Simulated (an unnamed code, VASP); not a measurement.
**Sb3C5: VASP beside the unnamed code**

INCAR

```
SYSTEM = Sb3C5
PREC = Accurate
ENCUT = 600
EDIFF = 1E-6
ISMEAR = 0
SIGMA = 0.1
LREAL = .False.
LASPH = .True.
NELM = 80
ALGO = Normal
ISIF = 3
LWAVE = .False.
LCHARG = .False.
GGA = PE
IBRION = 2
NSW = 90
EDIFFG = -0.04
```

File KPOINTS:

```
Automatic mesh
0
Gamma
  4 4 4
  0 0 0
```

File POSCAR:

```
Sb3C5
1.0
    5.6583674800      0.0000000000      0.0000000000
    0.0000000000      5.6583674800      0.0000000000
    0.0000000000      0.0000000000      5.6583674800
Sb C
3 5
Direct
    0.5000000000      0.0000000000      0.0000000000
    0.0000000000      0.5000000000      0.0000000000
    0.0000000000      0.0000000000      0.5000000000
    0.0000000000      0.5000000000      0.5000000000
    0.5000000000      0.0000000000      0.5000000000
    0.5000000000      0.5000000000      0.0000000000
    0.0000000000      0.0000000000      0.0000000000
    0.5000000000      0.5000000000      0.5000000000
```

Input for the unnamed code:

```yaml
crystal:
  lattice:
    - [5.65836748, 0.0, 0.0]
    - [0.0, 5.65836748, 0.0]
    - [0.0, 0.0, 5.65836748]
  atoms:
    - { symbol: Sb, position: [0.5, 0.0, 0.0] }
    - { symbol: Sb, position: [0.0, 0.5, 0.0] }
    - { symbol: Sb, position: [0.0, 0.0, 0.5] }
    - { symbol: C, position: [0.0, 0.5, 0.5] }
    - { symbol: C, position: [0.5, 0.0, 0.5] }
    - { symbol: C, position: [0.5, 0.5, 0.0] }
    - { symbol: C, position: [0.0, 0.0, 0.0] }
    - { symbol: C, position: [0.5, 0.5, 0.5] }
basis:
  ecutwfc: 420
kpoints:
  mp_grid: { grid: [4, 4, 4] }
hamiltonian:
  xc: pbe
scf:
  occupations: { method: gaussian, width: 0.1 }
  lower_state_search: "off"
output:
  forces: true
  stress: true
  eigenvalues: true
relax:
  adjacent_minimum: "off"
  f_tol: 0.04
  max_steps: 70
  cell: { stress_tol: 0.4 }
```

Alike in both runs: task relaxation of cell and atoms; functional PBE; k mesh 4 × 4 × 4; occupations gaussian, width 0.1 eV; no spin polarisation.

|  | VASP | unnamed code |
| --- | --- | --- |
| version | VASP 6.6.1 | unnamed code |
| potentials or method | VASP PAW PBE potentials, release 64 (Sb, C), cutoff 600 eV | scalar-relativistic, plane waves, PAW |
| valence electrons in the cell | 35 | 65 |

```tsv
	VASP	unnamed code	unnamed code less VASP
gap on the k mesh at the Fermi level, each at its own relaxed structure (eV)	none	none	-
relaxed volume (Å³/atom)	12.76	12.79	+0.033
relaxed length of the cell vector where the two differ most in proportion (Å)	4.674	4.678	+0.0040
```

A gap of «none» marks a metal or a gap that the smearing closes. VASP's potentials hold 35 valence electrons a cell and the unnamed code's 65, so a difference there can come from the potentials and not from the codes.

Spin-orbit coupling is off throughout. Noted on VASP's run: the volume moved by over 15 %.

Time and hardware:

- unnamed code: 20 s of wall time on 1 thread of an Intel Xeon 6975P-C (Granite Rapids), started by `dft run input.yaml --threads 1 --pin off --max-ram 2048MiB --backend cpu --events-out ev --progress --plain --runs-dir out`.

Each run was timed once on a host shared with other jobs, which can slow it. The unnamed code's time covers its whole relaxation, of 7 steps. The unnamed code was a development build. These times show the scale of the cost.
